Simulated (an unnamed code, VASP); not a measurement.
**Two plane-wave programs on Ni**

INCAR

```
ALGO = Normal
EDIFF = 1E-6
ENCUT = 520
ISIF = 2
ISMEAR = 0
ISPIN = 2
LASPH = T
LCHARG = F
LMAXMIX = 4
LORBIT = 11
LREAL = F
LWAVE = F
MAGMOM = 0.607
NBANDS = 15
NELM = 150
PREC = Accurate
SIGMA = 0.6
```

The input KPOINTS:

```
k-points
0
Gamma
  16 16 16
```

POSCAR

```
Ni
1.0
    0.0000000000      1.7124646296      1.7124646296
    1.7124646296      0.0000000000      1.7124646296
    1.7124646296      1.7124646296      0.0000000000
Ni
1
Direct
    0.0000000000      0.0000000000      0.0000000000
```

Input for the unnamed code:

```yaml
crystal:
  lattice:
    - [0.0, 1.7124646296, 1.7124646296]
    - [1.7124646296, 0.0, 1.7124646296]
    - [1.7124646296, 1.7124646296, 0.0]
  atoms:
    - { symbol: Ni, position: [0.0, 0.0, 0.0], spin: 0.607 }
hamiltonian:
  xc: lda
  pseudopotentials:
    kind: paw
    paw:
      Ni: "pseudopotentials/Ni.paw"
basis:
  ecutwfc: 420
  fft_grid_basis: typed
kpoints:
  mp_grid: { grid: [16, 16, 16], shift: [0, 0, 0] }
magnetization:
  spin_polarized: true
scf:
  occupations: { method: gaussian, width: 0.6 }
  lower_state_search: "off"
output:
  stress: true
  write_density: true
  write_potential: true
  elf: true
  volumetric_format: npy
```

Alike in both runs: task single point; functional LDA; k mesh 16 × 16 × 16; occupations gaussian, width 0.6 eV; collinear spin.

|  | VASP | unnamed code |
| --- | --- | --- |
| version | VASP 6.6.1 | unnamed code |
| potentials or method | VASP PAW LDA potentials, release 64 (Ni), cutoff 520 eV | plane waves (420 eV) with PAW, scalar-relativistic |
| valence electrons in the cell | 10 | 18 |

```tsv
	VASP	unnamed code	unnamed code less VASP
pressure (GPa)	0.8	0.8	+0.07
net moment per atom (μB)	0.00	0.00	-0.003
```

LDA's correlation is that of Perdew and Zunger in VASP and of Perdew and Wang (1992) in the unnamed code. VASP's potentials hold 10 valence electrons a cell and the unnamed code's 18, so a difference there can come from the potentials and not from the codes. The unnamed code's warnings: seeded moment not kept.

How long it took:

- unnamed code: 4.7 s of wall time on 2 threads of an Arm Neoverse V2, started by `dft run input.yaml --threads 2 --pin off --max-ram 5120MiB --backend cpu --events-out ev --progress --plain --runs-dir out`.

Each time is that of a single run on a host shared with other jobs, which can slow it. A time includes anything else that the run computed. The unnamed code was a development build. These times show the scale of the cost.
